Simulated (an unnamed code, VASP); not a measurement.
**Two plane-wave programs on ZrO2**

File POSCAR:

```
ZrO2
1.0
    3.6010266379      0.0000000000      0.0000000000
    0.0000000000      3.4926357361      0.0000000000
    0.0000000000      0.0000000000      5.2271836010
Zr O
2 4
Direct
    0.0000000000      0.0000000000     -0.0020540040
    0.5000000000      0.5000000000      0.5020540040
    0.0000000000      0.5000000000      0.2024486981
    0.0000000000      0.5000000000      0.6992582584
    0.5000000000      0.0000000000      0.2975513019
    0.5000000000      0.0000000000      0.8007417416
```

INCAR.step1

```
  PREC = Accurate
  ENCUT = 520
  ISMEAR = 0
  SIGMA = 0.01
  LREAL = F
  LASPH = T
  NELM = 80
  NBANDS = 33
  GGA = PE
  ALGO = Normal
  EDIFF = 1E-4
  LWAVE = T
  LCHARG = F
```

The input INCAR.step2:

```
  PREC = Accurate
  ENCUT = 520
  EDIFF = 1E-7
  ISMEAR = 0
  SIGMA = 0.01
  LREAL = F
  LASPH = T
  NELM = 80
  ALGO = Normal
  ISIF = 2
  LWAVE = F
  LCHARG = T
  METAGGA = R2SCAN
  LMIXTAU = T
  LELF = T
  LVHAR = T
  NBANDS = 33
  ISTART = 1
```

Contents of KPOINTS:

```
regular mesh
0
Gamma
  8 8 6
```

Input for the unnamed code:

```yaml
crystal:
  lattice:
    - [3.6010266379, 0.0, 0.0]
    - [0.0, 3.4926357361, 0.0]
    - [0.0, 0.0, 5.227183601]
  atoms:
    - { symbol: Zr, position: [0.0, 0.0, -0.002054004] }
    - { symbol: Zr, position: [0.5, 0.5, 0.502054004] }
    - { symbol: O, position: [0.0, 0.5, 0.2024486981] }
    - { symbol: O, position: [0.0, 0.5, 0.6992582584] }
    - { symbol: O, position: [0.5, 0.0, 0.2975513019] }
    - { symbol: O, position: [0.5, 0.0, 0.8007417416] }
kpoints:
  mp_grid: { grid: [8, 8, 6] }
  band_path:
    path:
      - [0.0, 0.0, 0.0]
      - [0.0, 0.5, 0.0]
      - [0.5, 0.5, 0.0]
      - [0.0, 0.0, 0.5]
      - [0.0, 0.5, 0.5]
      - [0.5, 0.5, 0.5]
    npoints: 1
hamiltonian:
  xc: r2scan
scf:
  occupations: { method: fixed }
  n_extra_bands: 5
output:
  forces: true
  stress: true
  eigenvalues: true
```

Change from the starting cell: uniaxial_y strain -3.0%.

Alike in both runs: task single point; functional r2SCAN; k mesh 8 × 8 × 6; no spin polarisation.

```csv
,VASP,unnamed code
version,VASP 6.6.1,unnamed code
potentials or method,"VASP PAW PBE potentials, release 64 (Zr_sv, O)","plane waves, PAW"
plane-wave cutoff (eV),520,500
occupations,"gaussian, width 0.01 eV",fixed
valence electrons in the cell,48,48
```

The unnamed code gave:

| Quantity | Value |
| --- | --- |
| gap on the k mesh at the Fermi level (eV) | 4.67 |
| pressure (GPa) | 7.4 |
| traceless stress, the component that is largest in VASP (GPa) | 5.04 |
| rms of the force components (eV/Å) | 0.002 |

Q: Which values does VASP return?

A: gap on the k mesh at the Fermi level (eV): 4.65; pressure (GPa): 7.9; traceless stress, the component that is largest in VASP (GPa): 5.16; rms of the force components (eV/Å): 0.014.

VASP's potentials were made for PBE, not for r2SCAN. Atom by atom the forces differ by 0.012 eV/Å (rms over components).

Time and hardware:

|  | unnamed code | VASP |
| --- | --- | --- |
| wall time | 9 s | not given |
| run on | 4 threads | 1 core |
| processor | Arm Neoverse V1 | Intel Xeon Platinum 8488C (Sapphire Rapids) |
| launch command | `dft run input.yaml --threads 4 --pin off --max-ram 4608MiB --backend cpu --events-out ev --progress --plain --runs-dir out` | `mpirun -np 1 vasp_std > vasp.out` |

Each run was timed once on a shared host, so it is rough. A time includes anything else that the run computed. The unnamed code was a development build.
